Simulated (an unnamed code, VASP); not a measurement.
## BAs in VASP and in the unnamed code

File INCAR:

```
  PREC = Accurate
  ENCUT = 420
  EDIFF = 1E-8
  ISMEAR = -1
  SIGMA = 0.03
  LREAL = False
  LASPH = True
  NELM = 120
  ALGO = Normal
  ISIF = 2
  LWAVE = False
  LCHARG = False
  GGA = CA
  LEFG = True
  NBANDS = 11
  GGA_COMPAT = False
```

KPOINTS

```
Automatic mesh
0
Gamma
  15 15 15
```

POSCAR

```
BAs
1.0
   -0.0477700000      2.3646150000      2.3646150000
    2.3646150000     -0.0477700000      2.3646150000
    2.3646150000      2.3646150000     -0.0477700000
B As
1 1
Direct
    0.0000000000      0.0000000000      0.0000000000
    0.7500000000      0.7500000000      0.7500000000
```

Input for the unnamed code:

```yaml
crystal:
  lattice:
    - [-0.04777, 2.364615, 2.364615]
    - [2.364615, -0.04777, 2.364615]
    - [2.364615, 2.364615, -0.04777]
  atoms:
    - { symbol: B, position: [0.0, 0.0, 0.0] }
    - { symbol: As, position: [0.75, 0.75, 0.75] }
kpoints:
  mp_grid: { grid: [15, 15, 15] }
scf:
  occupations: { method: fermi_dirac, width: 0.03 }
hamiltonian:
  xc: lda
  pseudopotentials: { kind: all_electron, datasets: crystal }
output:
  forces: true
  stress: true
  eigenvalues: true
  efg: { contact_densities: true }
```

Change from the starting cell: equal xy, yz and zx shear strains of -2 %, crystal datasets.

Alike in both runs: task electric field gradients; functional LDA; k mesh 15 × 15 × 15; occupations fermi-dirac, width 0.03 eV; no spin polarisation.

|  | VASP | unnamed code |
| --- | --- | --- |
| version | VASP 6.6.1 | unnamed code |
| potentials or method | VASP PAW LDA potentials, release 64 (B, As), cutoff 420 eV | all-electron PAW with datasets made for the crystal, scalar-relativistic |

```tsv
	VASP	unnamed code	unnamed code less VASP
rms of the force components (eV/Å)	0.160	0.153	-0.0071
size of Vzz on the site where it differs most (V/Å²)	26.0	25.0	-0.98
```

LDA's correlation is that of Perdew and Zunger in VASP and of Perdew and Wang (1992) in the unnamed code. Atom by atom the forces differ by 0.007 eV/Å (rms over components). The unnamed code ran all-electron here, and VASP with PAW potentials.

Run times:

- unnamed code: 20 s of wall time on 1 thread of an Arm Neoverse V2, started by `dft run input.yaml --threads 1 --pin off --max-ram 3072MiB --backend cpu --events-out ev --progress --plain --runs-dir out`.

Each run was timed once on a shared host, so it is rough. A time includes anything else that the run computed. The unnamed code was a development build. These times show the scale of the cost.
